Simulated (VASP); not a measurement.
Input of a VASP 6.6.1 run:

POSCAR

```
CuI
1.0
    0.0359686952      3.0178775187      3.0178775187
    3.0178775187      0.0359686952      3.0178775187
    3.0178775187      3.0178775187      0.0359686952
Cu I
1 1
Direct
    0.0013850234      0.0013850234      0.0013850234
    0.2486149766      0.2486149766      0.2486149766
```

The input INCAR.step1:

```
SYSTEM = CuI
  PREC = Accurate
  ENCUT = 520
  ISMEAR = 0
  SIGMA = 0.01
  LREAL = .FALSE.
  LASPH = .TRUE.
  NELM = 80
  NBANDS = 16
  GGA = PE
  ALGO = Normal
  EDIFF = 1E-4
  LWAVE = .TRUE.
  LCHARG = .FALSE.
```

INCAR.step2

```
SYSTEM = CuI
  PREC = Accurate
  ENCUT = 520
  EDIFF = 1E-7
  ISMEAR = 0
  SIGMA = 0.01
  LREAL = .FALSE.
  LASPH = .TRUE.
  NELM = 80
  ALGO = Normal
  ISIF = 2
  LWAVE = .FALSE.
  LCHARG = .FALSE.
  METAGGA = R2SCAN
  LMIXTAU = .TRUE.
  NBANDS = 16
  ISTART = 1
```

The input KPOINTS:

```
regular mesh
0
G
  8 8 8
  0 0 0
```

Potentials or basis: VASP PAW PBE potentials, release 64 (Cu, I).

Run with:

```bash
$ cat potpaw_PBE.64/Cu/POTCAR potpaw_PBE.64/I/POTCAR > POTCAR
$ cp INCAR.step1 INCAR
$ mpirun -np 1 vasp_std > vasp.out
$ cp INCAR.step2 INCAR
$ mpirun -np 1 vasp_std > vasp.out
```

Problem. What does it give for the pressure?

Solution. 0.5 GPa.

Problem. Predict the band gap on the k mesh.

Solution. 1.70 eV.

Stress tensor (GPa, compression positive):
```
 0.49 -0.28 -0.28
-0.28  0.49 -0.28
-0.28 -0.28  0.49
```

Caveat: the cell differs from its parent crystal (epitaxial 111 strain -1.0%); the PAW data sets were made with another functional, which shifts forces and pressure a little; spin-orbit coupling is left out, which moves the levels of the heavy elements.

Time and hardware: a run of the r2SCAN single point behind this (2 atoms in its input) took 2.1 min of wall time on one MPI rank of Intel Xeon Platinum 8259CL (Skylake/Cascade Lake). The host was shared with other jobs.
